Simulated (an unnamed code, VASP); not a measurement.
## SnO2: VASP beside the unnamed code

File INCAR:

```
ALGO = Normal ; EDIFF = 1E-6
EDIFFG = -0.005 ; ENCUT = 600
GGA = PE ; IBRION = 2
ISIF = 3 ; ISMEAR = -1
LASPH = True ; LCHARG = False
LREAL = False ; LWAVE = False
NELM = 60 ; NSW = 60
PREC = Accurate ; SIGMA = 0.08
```

Contents of KPOINTS:

```
k-points
0
Gamma
  7 7 11
```

The input POSCAR:

```
SnO2
1.0
    4.5821571838      0.0000000000      0.0000000000
    0.0000000000      4.5821571838      0.0000000000
    0.0000000000      0.0000000000      3.0242237413
Sn O
2 4
Direct
    0.0000000000      0.0000000000      0.0000000000
    0.5000000000      0.5000000000      0.5000000000
    0.3050000000      0.3050000000      0.0000000000
    0.6950000000      0.6950000000      0.0000000000
    0.8050000000      0.1950000000      0.5000000000
    0.1950000000      0.8050000000      0.5000000000
```

Input for the unnamed code:

```yaml
crystal:
  lattice:
    - [4.5821571838, 0.0, 0.0]
    - [0.0, 4.5821571838, 0.0]
    - [0.0, 0.0, 3.0242237413]
  atoms:
    - { symbol: Sn, position: [0.0, 0.0, 0.0] }
    - { symbol: Sn, position: [0.5, 0.5, 0.5] }
    - { symbol: O, position: [0.305, 0.305, 0.0] }
    - { symbol: O, position: [0.695, 0.695, 0.0] }
    - { symbol: O, position: [0.805, 0.195, 0.5] }
    - { symbol: O, position: [0.195, 0.805, 0.5] }
kpoints:
  mp_grid: { grid: [7, 7, 11] }
scf:
  occupations: { method: fermi_dirac, width: 0.08 }
hamiltonian:
  xc: pbe
  pseudopotentials: { kind: paw }
output:
  forces: true
  stress: true
relax:
  f_tol: 0.005
  max_steps: 40
  cell: {}
```

Alike in both runs: task relaxation of cell and atoms; functional PBE; k mesh 7 × 7 × 11; occupations fermi-dirac, width 0.08 eV; no spin polarisation.

|  | VASP | unnamed code |
| --- | --- | --- |
| version | VASP 6.6.1 | unnamed code |
| potentials or method | VASP PAW PBE potentials, release 64 (Sn_d, O) | PAW with the unnamed code's default frozen-core files, scalar-relativistic |
| plane-wave cutoff (eV) | 600 | 420 |
| valence electrons in the cell | 52 | 52 |

VASP gave:

```
relaxed volume (Å³/atom)                                        : 12.62
relaxed length of the cell vector where the two differ most in proportion (Å) : 3.242
```

Task: Estimate the unnamed code's values.

Result: Relaxed volume (Å³/atom): 12.58; relaxed length of the cell vector where the two differ most in proportion (Å): 3.238.

Noted on VASP's run: the volume moved by over 15 %.

Time and hardware:

- unnamed code: 27 s of wall time on 2 threads of an Arm Neoverse V2, started by `dft run input.yaml --threads 2 --pin off --max-ram 5120MiB --backend cpu --events-out ev --progress --plain --runs-dir out`.

Each time is that of a single run on a host shared with other jobs, which can slow it. The unnamed code's time covers its whole relaxation, of 10 steps. The unnamed code was a development build.
